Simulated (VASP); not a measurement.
# B4Pd in VASP: a series of runs

B4Pd is run at these levels: PBE; tasks: single point, relaxation of cell and atoms.

Program: VASP 6.6.1. These are calculated values, not measurements. Logs are shortened: lines on timing, memory, paths and dates and some standing lists are left out, and cuts for length are marked.

**1. The cell of the first run**

The typed cell holds 5 atoms: a = 4.100 Å, b = 4.100 Å, c = 4.100 Å, α = 109.47°, β = 109.47°, γ = 109.47°.

The cell was generated, and may not be a known phase.

**2. Single point, PBE**

INCAR reads:

```
SYSTEM = B4Pd
PREC     = Accurate       ! precision mode
ENCUT    = 500            ! plane-wave cutoff, eV
EDIFF    = 1E-6           ! SCF threshold, eV
ISMEAR   = 0              ! smearing method
SIGMA    = 0.1            ! smearing width, eV
LREAL    = .False.        ! projectors in reciprocal space
LASPH    = .True.         ! aspherical terms in the spheres
NELM     = 120            ! most SCF steps
ALGO     = Normal         ! electronic algorithm
ISIF     = 2              ! what is computed and relaxed
LWAVE    = .False.        ! write WAVECAR
LCHARG   = .False.        ! write CHGCAR
GGA      = PE             ! functional
NBANDS   = 19             ! bands
GGA_COMPAT= .False.
```

KPOINTS reads:

```
Automatic mesh
0
Gamma
  6 6 6
  0 0 0
```

POSCAR reads:

```
B4Pd
1.0
   -2.3670810264      2.3670810264      2.3670810264
    2.3670810264     -2.3670810264      2.3670810264
    2.3670810264      2.3670810264     -2.3670810264
B Pd
4 1
Direct
    0.5000688548      0.5000688548      0.5000688548
    0.0000000000      0.0000000000      0.4999311452
    0.0000000000      0.4999311452      0.0000000000
    0.4999311452      0.0000000000      0.0000000000
    0.0000000000      0.0000000000      0.0000000000
```

Potentials or basis: VASP PAW PBE potentials, release 64 (B, Pd).

The run is started by

```sh
> cat potpaw_PBE.64/B/POTCAR potpaw_PBE.64/Pd/POTCAR > POTCAR
> mpirun -np 1 vasp_std > vasp.out
```

OUTCAR:

```text
SYSTEM = B4Pd
   PREC = Accurate
   ENCUT = 500
   EDIFF = 1E-6
   ISMEAR = 0
   LREAL = .False.
   LASPH = .True.
   NELM = 120
   ISIF = 2
   GGA = PE

 ion  position               nearest neighbor table
   1  0.500  0.500  0.500-   5 2.05   5 2.05
   2  0.000  0.000  0.500-   5 2.05   5 2.05
   3  0.000  0.500  0.000-   5 2.05   5 2.05
   4  0.500  0.000  0.000-   5 2.05   5 2.05
   5  0.000  0.000  0.000-   1 2.05   2 2.05   3 2.05   4 2.05   1 2.05   2 2.05   3 2.05   4 2.05

  LATTYP: Found a body centered cubic cell.
 ALAT       =     4.7341620528

  Lattice vectors:

 A1 = (  -2.3670810264,   2.3670810264,   2.3670810264)
 A2 = (   2.3670810264,  -2.3670810264,   2.3670810264)
 A3 = (   2.3670810264,   2.3670810264,  -2.3670810264)

Analysis of symmetry for initial positions (statically):
=====================================================================
 Subroutine PRICEL returns:
 Original cell was already a primitive cell.

 Routine SETGRP: Setting up the symmetry group for a
 body centered cubic supercell.

 Subroutine GETGRP returns: Found 24 space group operations
 (whereof 24 operations were pure point group operations)
 out of a pool of 48 trial point group operations.

The static configuration has the point symmetry T_d .

Analysis of symmetry for dynamics (positions and initial velocities):
=====================================================================
 Subroutine PRICEL returns:
 Original cell was already a primitive cell.

 Routine SETGRP: Setting up the symmetry group for a
 body centered cubic supercell.

 Subroutine GETGRP returns: Found 24 space group operations
 (whereof 24 operations were pure point group operations)
 out of a pool of 48 trial point group operations.

The dynamic configuration has the point symmetry T_d .

 Subroutine INISYM returns: Found 24 space group operations
 (whereof 24 operations are pure point group operations),
 and found     1 'primitive' translations

----------------------------------------------------------------------------------------

                                     Primitive cell

  volume of cell :      53.0517

  direct lattice vectors                    reciprocal lattice vectors
    -2.367081026  2.367081026  2.367081026     0.000000000  0.211230623  0.211230623
     2.367081026 -2.367081026  2.367081026     0.211230623  0.000000000  0.211230623
     2.367081026  2.367081026 -2.367081026     0.211230623  0.211230623  0.000000000

  length of vectors
     4.099904603  4.099904603  4.099904603     0.298725212  0.298725212  0.298725212

  position of ions in fractional coordinates (direct lattice)
     0.500068855  0.500068855  0.500068855
     0.000000000  0.000000000  0.499931145
     0.000000000  0.499931145  0.000000000
     0.499931145  0.000000000  0.000000000
     0.000000000  0.000000000  0.000000000

  ion indices of the primitive-cell ions
   primitive index   ion index
                 1           1
                 2           2
                 3           3
                 4           4
                 5           5

----------------------------------------------------------------------------------------

 KPOINTS: Automatic mesh

Automatic generation of k-mesh.
 Grid dimensions read from file:
 generate k-points for:    6    6    6

 Generating k-lattice:

  Cartesian coordinates                     Fractional coordinates (reciprocal lattice)
     0.000000000  0.035205104  0.035205104     0.166666667  0.000000000  0.000000000
     0.035205104  0.000000000  0.035205104     0.000000000  0.166666667  0.000000000
     0.035205104  0.035205104  0.000000000     0.000000000  0.000000000  0.166666667

  Length of vectors
     0.049787535  0.049787535  0.049787535

  Shift w.r.t. Gamma in fractional coordinates (k-lattice)
     0.000000000  0.000000000  0.000000000

 Subroutine IBZKPT returns following result:
 ===========================================

 Found     16 irreducible k-points:

 Following reciprocal coordinates:
            Coordinates               Weight
  0.000000  0.000000  0.000000      1.000000
  0.166667  0.000000  0.000000     12.000000
  0.333333  0.000000  0.000000     12.000000
  0.500000  0.000000  0.000000      6.000000
  0.166667  0.166667  0.000000     24.000000
  0.333333  0.166667  0.000000     48.000000
[... 8 lines left out ...]
  0.500000  0.500000  0.333333     12.000000
  0.500000  0.500000  0.500000      1.000000
   k-points           NKPTS =     16   k-points in BZ     NKDIM =     16   number of bands    NBANDS=     19
   number of dos      NEDOS =    301   number of ions     NIONS =      5
   total plane-waves  NPLWV =  27000
   dimension x,y,z NGX =    30 NGY =   30 NGZ =   30
   dimension x,y,z NGXF=    60 NGYF=   60 NGZF=   60
   ions per type =               4   1
   NGX,Y,Z   is equivalent  to a cutoff of  12.16, 12.16, 12.16 a.u.
   NGXF,Y,Z  is equivalent  to a cutoff of  24.33, 24.33, 24.33 a.u.
 SYSTEM =  B4Pd
   PREC   = accura    normal or accurate (medium, high low for compatibility)
   ISTART =      0    job   : 0-new  1-cont  2-samecut
   ICHARG =      2    charge: 1-file 2-atom 10-const
   ISPIN  =      1    spin polarized calculation?
   LNONCOLLINEAR =      F non collinear calculations
   LSORBIT =      F    spin-orbit coupling
   LASPH  =      T    aspherical Exc in radial PAW
   ENCUT  =  500.0 eV  36.75 Ry    6.06 a.u.   7.48  7.48  7.48*2*pi/ulx,y,z
   NELM   =    120;   NELMIN=  2; NELMDL= -5     # of ELM steps
   EDIFF  = 0.1E-05   stopping-criterion for ELM
   LREAL  =      F    real-space projection
   EDIFFG = 0.1E-04   stopping-criterion for IOM
   NSW    =      0    number of steps for IOM
   IBRION =     -1    ionic relax: 0-MD 1-quasi-New 2-CG
   NFREE  =      0    steps in history (QN), initial steepest desc. (CG)
   ISIF   =      2    stress and relaxation
   ISYM   =      2    0-nonsym 1-usesym 2-fastsym
   POTIM  = 0.5000    time-step for ionic-motion
   TEBEG  =    0.0;   TEEND  =   0.0 temperature during run
   PSTRESS=    0.0 pullay stress
   NELECT =      22.0000    total number of electrons
   NUPDOWN=      -1.0000    fix difference up-down
   EMIN   =  10.00;   EMAX   =-10.00  energy-range for DOS
   EFERMI =   0.00;   METHOD = LEGACY
   ISMEAR =     0;   SIGMA  =   0.10  broadening in eV -4-tet -1-fermi 0-gaus
   EFERMI_NEDOS =   21; number of points for ismear=-14 and -15
   IALGO  =     38    algorithm
   IMIX   =      4    mixing-type and parameters
     AMIX     =   0.40;   BMIX     =  1.00
     AMIX_MAG =   1.60;   BMIX_MAG =  1.00
  volume/ion in A,a.u.               =      10.61        71.60
  Fermi-wavevector in a.u.,A,eV,Ry     =   1.220813  2.307003 20.277922  1.490385
  Thomas-Fermi vector in A             =   2.356018
   LORBIT       =      0    0 simple, 1 ext, 2 COOP (PROOUT), +10 PAW based schemes
   GGA     = PE    functional components
   LHFCALC =     F    Hartree Fock is set to
   AEXX    =    0.0000 exact exchange contribution
   IVDW    =     0    specifies the selected vdW correction
   LEPSILON=     F    determine dielectric tensor
   LRPA    =     F    only Hartree local field effects (RPA)
 non-spin polarized calculation
 Gauss-broadening in eV      SIGMA  =   0.10
  energy-cutoff  :      500.00
  volume of cell :       53.05
 maximum number of plane-waves:      1409
 NGX is ok and might be reduce to    30

 number of electron      22.0000004 magnetization

 Free energy of the ion-electron system (eV)
  ---------------------------------------------------
  ext. energy  EPLUGINS =         0.00000000
  ---------------------------------------------------
  free energy    TOTEN  =       -24.20291128 eV

  energy without entropy =      -24.18157631  energy(sigma->0) =      -24.19224380

 E-fermi :   6.6151     XC(G=0): -11.3921

 val. band max:        6.6038522263   @ k =   0.3333   0.1667   0.0000
 cond. band min:       6.6419750158   @ k =   0.5000   0.0000   0.0000
 fundamental gap:      0.0381227895
 Fermi energy:         6.6150822614

 k-point     1 :       0.0000    0.0000    0.0000
  band No.  band energies     occupation
      1      -6.0325      2.00000
      2      -1.5359      2.00000
      3      -1.5359      2.00000
      4      -1.5359      2.00000
      5       0.8670      2.00000
      6       0.8670      2.00000
[... 11 lines left out ...]
     18      12.4013      0.00000
     19      13.6935      0.00000

 k-point     2 :       0.1667    0.0000    0.0000
  band No.  band energies     occupation
      1      -5.7046      2.00000
      2      -1.7182      2.00000
      3      -1.6809      2.00000
      4      -1.4144      2.00000
      5       0.6121      2.00000
      6       0.7346      2.00000
[... 11 lines left out ...]
     18      12.7045      0.00000
     19      14.0530      0.00000

 k-point     3 :       0.3333    0.0000    0.0000
  band No.  band energies     occupation
      1      -4.7766      2.00000
      2      -2.1022      2.00000
      3      -2.0326      2.00000
      4      -1.0998      2.00000
      5       0.1005      2.00000
      6       0.3391      2.00000
[... 11 lines left out ...]
     18      12.9317      0.00000
     19      14.3867      0.00000

 k-point     4 :       0.5000    0.0000    0.0000
  band No.  band energies     occupation
      1      -3.8240      2.00000
      2      -2.6936      2.00000
      3      -2.1712      2.00000
      4      -0.9406      2.00000
      5      -0.8753      2.00000
      6       0.2655      2.00000
[... 11 lines left out ...]
     18      12.5747      0.00000
     19      13.3798      0.00000

 k-point     5 :       0.1667    0.1667    0.0000
  band No.  band energies     occupation
      1      -5.0712      2.00000
      2      -1.9602      2.00000
      3      -1.9590      2.00000
      4      -1.1654      2.00000
      5       0.3252      2.00000
      6       0.5170      2.00000
[... 11 lines left out ...]
     18      12.4821      0.00000
     19      14.1253      0.00000
[... 158 lines left out ...]
      2      -2.1093      2.00000
      3      -2.0993      2.00000
      4      -0.9774      2.00000
      5      -0.8912      2.00000
      6      -0.5828      2.00000
[... 11 lines left out ...]
     18      14.0641      0.00000
     19      14.3138      0.00000

 k-point    14 :      -0.3333    0.3333    0.3333
  band No.  band energies     occupation
      1      -3.5201      2.00000
      2      -1.7018      2.00000
      3      -1.7018      2.00000
      4      -1.2225      2.00000
      5      -0.9652      2.00000
      6      -0.5427      2.00000
[... 11 lines left out ...]
     18      14.9895      0.00000
     19      14.9895      0.00000

 k-point    15 :       0.5000    0.5000    0.3333
  band No.  band energies     occupation
      1      -2.4426      2.00000
      2      -1.9664      2.00000
      3      -1.6387      2.00000
      4      -1.0609      2.00000
      5      -1.0591      2.00000
      6      -0.9917      2.00000
[... 11 lines left out ...]
     18      14.6001      0.00000
     19      15.3294      0.00000

 k-point    16 :       0.5000    0.5000    0.5000
  band No.  band energies     occupation
      1      -1.4235      2.00000
      2      -1.4235      2.00000
      3      -1.1176      2.00000
      4      -1.1176      2.00000
      5      -1.1176      2.00000
      6      -0.7098      2.00000
[... 11 lines left out ...]
     18      14.8481      0.00000
     19      16.5727      0.00000

------------------------ aborting loop because EDIFF is reached ----------------------------------------

  FORCE on cell =-STRESS in cart. coord.  units (eV):
  Direction    XX          YY          ZZ          XY          YZ          ZX
  --------------------------------------------------------------------------------------
  -------------------------------------------------------------------------------------
  Total        0.0667837      0.0667837      0.0667837      0.0000000      0.0000000     -0.0000000
  in kB        2.0168864      2.0168864      2.0168864      0.0000000      0.0000000     -0.0000000
  external PRESSURE =       2.0168864 kB  Pullay stress =       0.0000000 kB

 VOLUME and BASIS-vectors are now :
 -----------------------------------------------------------------------------
  energy-cutoff  :      500.00
  volume of cell :       53.05
      direct lattice vectors                 reciprocal lattice vectors
    -2.367081026  2.367081026  2.367081026     0.000000000  0.211230623  0.211230623
     2.367081026 -2.367081026  2.367081026     0.211230623  0.000000000  0.211230623
     2.367081026  2.367081026 -2.367081026     0.211230623  0.211230623  0.000000000

 POSITION                                       TOTAL-FORCE (eV/Angst)
 -----------------------------------------------------------------------------------
      1.18370      1.18370      1.18370        -0.003656     -0.003656     -0.003656
      1.18338      1.18338     -1.18338         0.003656      0.003656     -0.003656
      1.18338     -1.18338      1.18338         0.003656     -0.003656      0.003656
     -1.18338      1.18338      1.18338        -0.003656      0.003656      0.003656
      0.00000      0.00000      0.00000         0.000000     -0.000000     -0.000000
 -----------------------------------------------------------------------------------
    total drift:                                0.000000      0.000000      0.000000

  FREE ENERGIE OF THE ION-ELECTRON SYSTEM (eV)
  ---------------------------------------------------
  free  energy   TOTEN  =       -24.2029112825 eV

  energy  without entropy=      -24.1815763124  energy(sigma->0) =      -24.19224380
```

Run time: 16 s. Hardware: 1 thread of Intel Xeon 8481C, shared host; peak memory 0.17 GiB.

What came out:

| Quantity | Value |
| --- | --- |
| Free energy | -24.2029 eV |
| Pressure | 0.2 GPa |
| Largest force | 0.006 eV/Å |
| Band gap on the k mesh | zero (bands 11 and 12 overlap by 3.74 eV) |

Forces on the atoms (eV/Å):
```
B   -0.004 -0.004 -0.004
B    0.004  0.004 -0.004
B    0.004 -0.004  0.004
B   -0.004  0.004  0.004
Pd   0.000  0.000  0.000
```

Levels at points of the mesh, in eV from the Fermi level:
| k point | band 8 | band 9 | band 10 | band 11 | band 12 | band 13 | band 14 | band 15 |
| --- | --- | --- | --- | --- | --- | --- | --- | --- |
| (0.00, 0.00, 0.00) | -3.02 | -3.02 | -2.22 | -2.22 | -2.22 | 2.06 | 2.06 | 2.06 |
| (0.50, 0.00, 0.00) | -5.09 | -3.44 | -0.45 | -0.39 | 0.03 | 2.33 | 2.33 | 3.13 |
| (0.50, 0.50, 0.50) | -7.32 | -7.29 | -1.72 | -1.72 | 2.73 | 3.07 | 3.07 | 3.07 |

(Continued in part 2 of 2.)

The gap in the log of VASP goes by the Fermi energy; the results here count the filled bands.